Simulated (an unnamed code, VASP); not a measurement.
# Two plane-wave programs on CdF2

```
Cd F
1.0
     0.00000    2.70000    2.70000
     2.70000    0.00000    2.70000
     2.70000    2.70000    0.00000
Cd F
1 2
Direct
  0.00000 0.00000 0.00000
  0.25000 0.25000 0.25000
  0.75000 0.75000 0.75000
```

Alike in both runs: task single point; functional LDA; k mesh 6 × 6 × 6; occupations gaussian, width 0.1 eV; no spin polarisation.

|  | VASP | unnamed code |
| --- | --- | --- |
| version | VASP 6.6.1 | unnamed code |
| potentials or method | VASP PAW LDA potentials, release 64 (Cd, F) | scalar-relativistic, plane waves, PAW |
| plane-wave cutoff (eV) | 600 | 420 |
| valence electrons in the cell | 26 | 34 |

|  | VASP | unnamed code | unnamed code less VASP |
| --- | --- | --- | --- |
| gap on the k mesh at the Fermi level (eV) | 2.79 | 2.80 | +0.009 |
| least direct gap on the mesh (eV) | 3.26 | 3.27 | +0.004 |
| pressure (GPa) | -5.6 | -6.3 | -0.72 |

The unnamed code warns that its potentials were made for another functional, while VASP's fit it. LDA's correlation is that of Perdew and Zunger in VASP and of Perdew and Wang (1992) in the unnamed code. VASP's potentials hold 26 valence electrons a cell and the unnamed code's 34, so a difference there can come from the potentials and not from the codes.

Cost of the runs:

- unnamed code: 0.9 s of wall time on 4 threads of an Intel Xeon at 2.7 GHz, started by `dft run input.yaml --threads 4 --pin off --max-ram 12288MiB --backend cpu --events-out ev --progress --plain --runs-dir out`.

Each run was timed once on a host shared with other jobs, which can slow it. A time includes anything else that the run computed. The unnamed code was a development build. These times show the scale of the cost.
